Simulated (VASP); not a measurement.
# MoSe2 (P6_3/mmc) in VASP: elastic constants with PBEsol

Aim: the elastic constants of MoSe2 with PBEsol.

All numbers are computed with VASP 6.6.1; they aren't measurements. Logs are shortened: lines on timing, memory, paths and dates and some standing lists are left out, and cuts for length are marked.

## (1) The cell of the first run

The structure is hexagonal, space group P6_3/mmc (No. 194). The conventional cell has a = 3.269 Å, b = 3.269 Å, c = 13.124 Å, α = 90.00°, β = 90.00°, γ = 120.00°. Mo (site symmetry -6m2) has 6 Se at 2.52 Å and 6 Mo at 3.27 Å within 3.3 Å. Se (site symmetry 3m) has 3 Mo at 2.52 Å and 7 Se at 3.27 to 3.33 Å within 3.4 Å.

## (2) Elastic constants, PBEsol

Contents of INCAR:

```
SYSTEM = MoSe2
PREC = Accurate ; ENCUT = 500
EDIFF = 1E-8 ; ISMEAR = 0
SIGMA = 0.01 ; LREAL = .False.
LASPH = .True. ; NELM = 120
ALGO = Normal ; ISIF = 3
LWAVE = .False. ; LCHARG = .False.
GGA = PS ; IBRION = 6
NFREE = 2 ; POTIM = 0.015
NSW = 1 ; GGA_COMPAT = .False.
```

Contents of KPOINTS:

```
Automatic mesh
0
Gamma
  6 6 2
  0 0 0
```

Contents of POSCAR:

```
MoSe2
1.0
    3.2693177261      0.0000000000      0.0000000000
   -1.6346588630      2.8313122038      0.0000000000
    0.0000000000      0.0000000000     13.1235470759
Mo Se
2 4
Direct
    0.3333333333      0.6666666667      0.2500000000
    0.6666666667      0.3333333333      0.7500000000
    0.3333333333      0.6666666667      0.6231808590
    0.6666666667      0.3333333333      0.1231808590
    0.3333333333      0.6666666667      0.8768191410
    0.6666666667      0.3333333333      0.3768191410
```

Potentials or basis: VASP PAW PBE potentials, release 64 (Mo_sv, Se).

Started as:

```console
$ cat potpaw_PBE.64/Mo_sv/POTCAR potpaw_PBE.64/Se/POTCAR > POTCAR
$ mpirun -np 1 vasp_std > vasp.out
```

OUTCAR:

```text
SYSTEM = MoSe2
   PREC = Accurate
   ENCUT = 500
   EDIFF = 1E-8
   ISMEAR = 0
   LREAL = .False.
   LASPH = .True.
   NELM = 120
   ISIF = 3
   GGA = PS
   IBRION = 6
   NFREE = 2
   POTIM = 0.015
   NSW = 1

 ion  position               nearest neighbor table
   1  0.333  0.667  0.250-   4 2.52   6 2.52   4 2.52   6 2.52   4 2.52   6 2.52
   2  0.667  0.333  0.750-   3 2.52   5 2.52   3 2.52   5 2.52   3 2.52   5 2.52
   3  0.333  0.667  0.623-   2 2.52   2 2.52   2 2.52
   4  0.667  0.333  0.123-   1 2.52   1 2.52   1 2.52
   5  0.333  0.667  0.877-   2 2.52   2 2.52   2 2.52
   6  0.667  0.333  0.377-   1 2.52   1 2.52   1 2.52

  LATTYP: Found a hexagonal cell.
 ALAT       =     3.2693177261
 C/A-ratio  =     4.0141546877

  Lattice vectors:

 A1 = (   3.2693177261,   0.0000000000,   0.0000000000)
 A2 = (  -1.6346588630,   2.8313122038,   0.0000000000)
 A3 = (   0.0000000000,   0.0000000000,  13.1235470759)

Analysis of symmetry for initial positions (statically):
=====================================================================
 Subroutine PRICEL returns:
 Original cell was already a primitive cell.

 Routine SETGRP: Setting up the symmetry group for a
 hexagonal supercell.

 Subroutine GETGRP returns: Found 24 space group operations
 (whereof 12 operations were pure point group operations)
 out of a pool of 24 trial point group operations.

The static configuration has the point symmetry D_3d.
 The point group associated with its full space group is D_6h.

Analysis of symmetry for dynamics (positions and initial velocities):
=====================================================================
 Subroutine PRICEL returns:
 Original cell was already a primitive cell.

 Routine SETGRP: Setting up the symmetry group for a
 hexagonal supercell.

 Subroutine GETGRP returns: Found 24 space group operations
 (whereof 12 operations were pure point group operations)
 out of a pool of 24 trial point group operations.

[... 359 lines left out ...]

 E-fermi :   6.3532     XC(G=0): -10.8012

 val. band max:        6.1878792101   @ k =   0.0000   0.0000   0.0000
 cond. band min:       7.0987555341   @ k =   0.1667   0.1667   0.0000
 fundamental gap:      0.9108763240
 Fermi energy:         6.3532273373

 k-point     1 :       0.0000    0.0000    0.0000
  band No.  band energies     occupation
      1     -54.8018      2.00000
      2     -54.7966      2.00000
      3     -29.0176      2.00000
      4     -29.0103      2.00000
      5     -28.7992      2.00000
      6     -28.7992      2.00000
[... 498 lines left out ...]
  FREE ENERGIE OF THE ION-ELECTRON SYSTEM (eV)
  ---------------------------------------------------
  free  energy   TOTEN  =       -43.2610299872 eV

  energy  without entropy=      -43.2610299872  energy(sigma->0) =      -43.26102999

 INTERNAL STRAIN TENSORS FROM STRAINED CELLS
 ============================================

 INTERNAL STRAIN TENSOR FOR ION    1 for displacements in x,y,z  (eV/Angst):
          X           Y           Z          XY          YZ          ZX
  --------------------------------------------------------------------------------
  x    -0.00000     0.00000    -0.00000    -6.99954     0.00000     0.00000
  y    -7.00779     7.01535    -0.00000    -0.00000     0.00015     0.00012
  z    -0.00000    -0.00000     0.00000    -0.00000     0.00048    -0.00000

 INTERNAL STRAIN TENSORS FROM DISPLACED ATOMS
 ============================================

 INTERNAL STRAIN TENSOR FOR ION    1 for displacements in x,y,z  (eV/Angst):
          X           Y           Z          XY          YZ          ZX
  --------------------------------------------------------------------------------
  x    -0.00000     0.00000     0.00000    -7.00151     0.00000     0.00000
  y    -7.00151     7.00151    -0.00000     0.00000     0.00000     0.00000
  z     0.00000     0.00000     0.00000     0.00000     0.00000     0.00000

 INTERNAL STRAIN TENSOR FOR ION    6 for displacements in x,y,z  (eV/Angst):
          X           Y           Z          XY          YZ          ZX
  --------------------------------------------------------------------------------
  x     0.00000    -0.00000    -0.00000     3.55819    -0.00000   -13.19674
  y     3.55819    -3.55819     0.00000    -0.00000   -13.19675    -0.00000
  z    -9.93603    -9.93603   -27.43349    -0.00000     0.00000    -0.00000

 Eigenvectors and eigenvalues of the dynamical matrix
 ----------------------------------------------------

   1 f  =   10.603077 THz    66.621095 2PiTHz  353.680567 cm-1    43.850782 meV
             X         Y         Z           dx          dy          dz
     -0.000000  1.887541  3.280887     0.000000   -0.000000   -0.558002
      1.634659  0.943771  9.842660    -0.000000    0.000000    0.558002
     -0.000000  1.887541  8.178343     0.000000   -0.000000   -0.307110
      1.634659  0.943771  1.616570    -0.000000    0.000000    0.307110
     -0.000000  1.887541 11.506977     0.000000   -0.000000   -0.307110
      1.634659  0.943771  4.945204    -0.000000    0.000000    0.307110
[... 145 lines left out ...]
  18 f/i=    0.001864 THz     0.011711 2PiTHz    0.062174 cm-1     0.007709 meV
             X         Y         Z           dx          dy          dz
     -0.000000  1.887541  3.280887    -0.430737    0.057644    0.000000
      1.634659  0.943771  9.842660    -0.430737    0.057644    0.000000
     -0.000000  1.887541  8.178343    -0.390940    0.052318    0.000000
      1.634659  0.943771  1.616570    -0.390940    0.052318    0.000000
     -0.000000  1.887541 11.506977    -0.390940    0.052318    0.000000
      1.634659  0.943771  4.945204    -0.390940    0.052318    0.000000

--------------------------------------------------------------------------------------------------------

 ELASTIC MODULI CONTR FROM IONIC RELAXATION (kBar)
 Direction    XX          YY          ZZ          XY          YZ          ZX
 --------------------------------------------------------------------------------
 XX        -377.9312   -230.1246   -839.4242     -0.0000     -0.0000      0.0000
 YY        -230.1246   -377.9312   -839.4242     -0.0000      0.0000      0.0000
 ZZ        -839.4242   -839.4242  -2317.6591     -0.0000      0.0000      0.0000
 XY          -0.0000     -0.0000     -0.0000    -73.9033     -0.0000     -0.0000
 YZ           0.0000     -0.0000      0.0000     -0.0000  -1112.2080     -0.0000
 ZX           0.0000      0.0000      0.0000      0.0000     -0.0000  -1112.2066
 --------------------------------------------------------------------------------

 TOTAL ELASTIC MODULI (kBar)
 Direction    XX          YY          ZZ          XY          YZ          ZX
 --------------------------------------------------------------------------------
 XX        1830.7487    409.8100     70.4078      0.0000     -0.0000      0.0000
 YY         409.8100   1830.7487     70.4078      0.0000      0.0000      0.0000
 ZZ          70.4078     70.4078    281.8027      0.0000      0.0000      0.0000
 XY           0.0000      0.0000      0.0000    710.4693     -0.0000     -0.0000
 YZ           0.0000     -0.0000      0.0000     -0.0000    134.0780      0.0000
 ZX           0.0000      0.0000      0.0000      0.0000      0.0000    134.0786
 --------------------------------------------------------------------------------
```

OSZICAR:

```text
N       E                     dE             d eps       ncg     rms          rms(c)
DAV:   1     0.426615531999E+03    0.42662E+03   -0.28503E+04   980   0.152E+03
DAV:   2    -0.208895258610E+02   -0.44751E+03   -0.43715E+03  1082   0.374E+02
DAV:   3    -0.448211875864E+02   -0.23932E+02   -0.23382E+02  1108   0.737E+01
[... 288 lines left out ...]
DAV:   5    -0.432610329492E+02    0.86366E-05   -0.12537E-04  1071   0.468E-02    0.152E-02
DAV:   6    -0.432610300700E+02    0.28792E-05   -0.17962E-05  1127   0.201E-02    0.505E-03
DAV:   7    -0.432610299878E+02    0.82236E-07   -0.13387E-06  1061   0.604E-03    0.265E-03
DAV:   8    -0.432610299942E+02   -0.63692E-08   -0.38312E-07  1129   0.346E-03    0.994E-04
DAV:   9    -0.432610299872E+02    0.69822E-08   -0.63159E-08  1005   0.126E-03
  21 F= -.43261030E+02 E0= -.43261030E+02  d E =-.143869-122
```

Wall time 15 min (1 thread of Intel Xeon Platinum 8488C (Sapphire Rapids), shared host); peak memory 0.41 GiB.

What came out:

- Voigt bulk modulus: 56 GPa
- Highest phonon frequency at Γ, LO-TO splitting left out: 354 cm⁻¹

Phonon frequencies in cm⁻¹ (negative: imaginary):
```tsv
q point	frequencies
(0.000, 0.000, 0.000)	0 0 0 23 23 32 168 168 169 169 242 243 286 286 286 286 351 354
```

Elastic tensor in Voigt notation (GPa, in the Cartesian axes of the cell as first typed):
```
183  41   7   0   0   0
 41 183   7   0   0   0
  7   7  29   0   0   0
  0   0   0  13   0   0
  0   0   0   0  13   0
  0   0   0   0   0  71
```

Clamped-ion elastic tensor (GPa):
```
221  64  91   0   0   0
 64 221  91   0   0   0
 91  91 260   0   0   0
  0   0   0 125   0   0
  0   0   0   0 125   0
  0   0   0   0   0  78
```

On the elastic constants: the cell is under a pressure of 0.34 GPa, the mean of the first three numbers on the first "in kB" line of OUTCAR. With IBRION = 6, VASP's tables follow a convention in which the nine constants of the upper-left block (C11, C12, …, C33) lack the cell's pressure, while stability, moduli and sound speeds follow from the slopes of stress against strain, which include it. So 0.34 GPa was added to those nine, and the others, such as C44, are unchanged. The table in the OUTCAR excerpt is as VASP printed it.

Caveat: the k points lie up to 0.37 Å⁻¹ apart; the PAW data sets were made with another functional, which shifts forces and pressure a little; this functional lacks dispersion, which binds layers or chains, so the pressure and a relaxed spacing across them are unreliable.
